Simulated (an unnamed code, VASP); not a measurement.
**SbAs: VASP beside the unnamed code**

```xyz
2
Lattice="3.8300 0.0000 0.0000 -1.9150 3.3169 0.0000 0.0000 0.0000 28.0000" Properties=species:S:1:pos:R:3 pbc="T T T"
As    0.0000    2.2113   14.3255
Sb    1.9150    1.1056   13.6745
```

Alike in both runs: task single point; functional PBE; dispersion D3(BJ); k mesh 9 × 9 × 1; occupations gaussian, width 0.02 eV; no spin polarisation.

|  | VASP | unnamed code |
| --- | --- | --- |
| version | VASP 6.6.1 | unnamed code |
| potentials or method | VASP PAW PBE potentials, release 64 (As, Sb) | scalar-relativistic, plane waves, PAW |
| plane-wave cutoff (eV) | 400 | 420 |
| valence electrons in the cell | 10 | 30 |

```csv
,VASP,unnamed code,unnamed code less VASP
gap on the k mesh at the Fermi level (eV),none,none,-
rms of the force components (eV/Å),3.084,3.065,-0.0190
```

Atom by atom the forces differ by 0.019 eV/Å (rms over components). A gap of «none» marks a metal or a gap that the smearing closes. VASP's potentials hold 10 valence electrons a cell and the unnamed code's 30, so a difference there can come from the potentials and not from the codes.

Neither program's run includes spin-orbit coupling.

Cost of the runs:

- unnamed code: 7.6 s of wall time on 1 thread of an Intel Xeon Platinum 8375C (Ice Lake), started by `dft run input.yaml --threads 1 --pin off --max-ram 3072MiB --backend cpu --events-out ev --progress --plain --runs-dir out`.

Each time is that of a single run on a host shared with other jobs, which can slow it. A time includes anything else that the run computed. The unnamed code was a development build.
